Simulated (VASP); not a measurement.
Here is a VASP 6.6.1 calculation.

Contents of INCAR:

```
ALGO     = Fast           # electronic algorithm
EDIFF    = 1E-6           # SCF threshold, eV
ENCUT    = 520            # plane-wave cutoff, eV
GGA      = PS             # functional
ISIF     = 2              # what is computed and relaxed
ISMEAR   = 0              # smearing method
LASPH    = True           # aspherical terms in the spheres
LCHARG   = True           # write CHGCAR
LELF     = True           # ELF
LREAL    = False          # projectors in reciprocal space
LVHAR    = True         
LWAVE    = False          # write WAVECAR
NBANDS   = 12             # bands
NELM     = 80             # most SCF steps
PREC     = Accurate       # precision mode
SIGMA    = 0.15           # smearing width, eV
```

Contents of KPOINTS:

```
k-points
0
Gamma
  26 26 26
```

File POSCAR:

```
Ag
1.0
   -1.6528712605      1.6528712605      1.6931851937
    1.6528712605     -1.6528712605      1.6931851937
    1.6528712605      1.6528712605     -1.6931851937
Ag
1
Direct
    0.0000000000      0.0000000000      0.0000000000
```

Potentials or basis: VASP PAW PBE potentials, release 64 (Ag).

The run is started by

```sh
$ cat potpaw_PBE.64/Ag/POTCAR > POTCAR
$ mpirun -np 1 vasp_std > vasp.out
```

(1) Predict the pressure.

(2) Predict the band gap on the k mesh.

Results:

(1) -8.6 GPa.

(2) zero (an odd number of electrons rules out a gap without spin polarisation).

Caveat: the cell differs from its parent crystal (strain +0.025 along x and y, +0.050 along z); the cell stands under tension; the PAW data sets were made with another functional, which shifts forces and pressure a little.

Run time: the PBEsol single point behind this took 70 s of wall time on one MPI rank of Intel Xeon 6975P-C (Granite Rapids). The host was shared, so the time is rough.
